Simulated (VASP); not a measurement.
Here is a VASP 6.6.1 calculation.

Contents of INCAR:

```
PREC = Accurate ; ENCUT = 630
EDIFF = 1E-7 ; ISMEAR = 0
SIGMA = 0.1 ; LREAL = False
LASPH = True ; NELM = 120
ALGO = Normal ; ISIF = 3
LWAVE = False ; LCHARG = False
GGA = PE ; IBRION = 2
NSW = 90 ; EDIFFG = -0.04
GGA_COMPAT = False ; NELMIN = 4
```

File KPOINTS:

```
Automatic mesh
0
Gamma
  6 6 4
```

POSCAR

```
AgSnCl2
1.0
    3.6058710800      0.0000000000      0.0000000000
   -1.8029355400      3.1227759500      0.0000000000
    0.0000000000      0.0000000000      5.8544067400
Ag Sn Cl
1 1 2
Direct
    0.0000000000      0.0000000000      0.5000000000
    0.0000000000      0.0000000000      0.0000000000
    0.6666666700      0.3333333300      0.2426012700
    0.3333333300      0.6666666700      0.7573987300
```

Potentials or basis: VASP PAW PBE potentials, release 64 (Ag_sv_GW, Sn_d, Cl).

The run is started by

```sh
$ cat potpaw_PBE.64/Ag_sv_GW/POTCAR potpaw_PBE.64/Sn_d/POTCAR potpaw_PBE.64/Cl/POTCAR > POTCAR
$ mpirun -np 1 vasp_std > vasp.out
```

(1) What does it give for the relaxed volume?

(2) Estimate the space group after relaxing (to 0.1 Å).

Answers

(1) 27.32 Å³/atom.

(2) P-3m1 (No. 164).

Caveat: the volume moved by over 15 % at a fixed basis, so the end points are rough; an odd number of electrons without spin polarisation forces a metal; a magnetic or distorted state may lie lower.

Timing: the PBE cell relaxation behind this (4 atoms in its input) took 16 min on one MPI rank of AMD EPYC 7R13 (Zen 3). The host was shared with other jobs, which can slow a run.
